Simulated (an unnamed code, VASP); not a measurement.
**One calculation of CuO, two programs**

```
Cu O
1.0
     3.42205    0.00000    0.00000
     0.00000    3.42205    0.00000
     0.00000    0.00000    4.26046
Cu O
2 2
Direct
  0.00000 0.50000 0.00000
  0.50000 0.00000 0.50000
  0.00000 0.00000 0.25000
  0.00000 0.00000 0.75000
```

Alike in both runs: task single point; functional r2SCAN-based global hybrid with a share of 0.25 of exact exchange; k mesh 5 × 5 × 4; occupations fermi-dirac, width 0.05 eV; no spin polarisation.

```csv
,VASP,unnamed code
version,VASP 6.6.1,unnamed code
potentials or method,"VASP PAW PBE potentials, release 64 (Cu, O)",unnamed-code PAW
plane-wave cutoff (eV),520,500
valence electrons in the cell,34,50
```

|  | VASP | unnamed code | unnamed code less VASP |
| --- | --- | --- | --- |
| gap on the k mesh at the Fermi level (eV) | none | none | - |
| pressure (GPa) | -8.2 | -8.9 | -0.65 |
| traceless stress, the component that is largest in VASP (GPa) | 23.52 | 23.81 | +0.287 |

VASP's potentials were made for PBE, not for r2SCAN-based global hybrid. A gap of «none» marks a metal or a gap that the smearing closes. With one functional, cell and mesh, what is left measures potentials, basis and numerics. VASP's potentials hold 34 valence electrons a cell and the unnamed code's 50, so a difference there can come from the potentials and not from the codes.

The k mesh is coarse, so the values compare programs but aren't converged.

Run times:

|  | VASP | unnamed code |
| --- | --- | --- |
| wall time | not given | 49 s |
| run on | 1 core | 2 threads |
| processor | Intel Xeon Platinum 8259CL (Skylake/Cascade Lake) | Arm Neoverse V2 |
| launch command | `mpirun -np 1 vasp_std > vasp.out` | `dft run input.yaml --threads 2 --pin off --max-ram 5632MiB --backend cpu --events-out ev --progress --plain --runs-dir out` |

Each run was timed once on a shared host, so it is rough. A time includes anything else that the run computed. The unnamed code was a development build. These times show the scale of the cost.
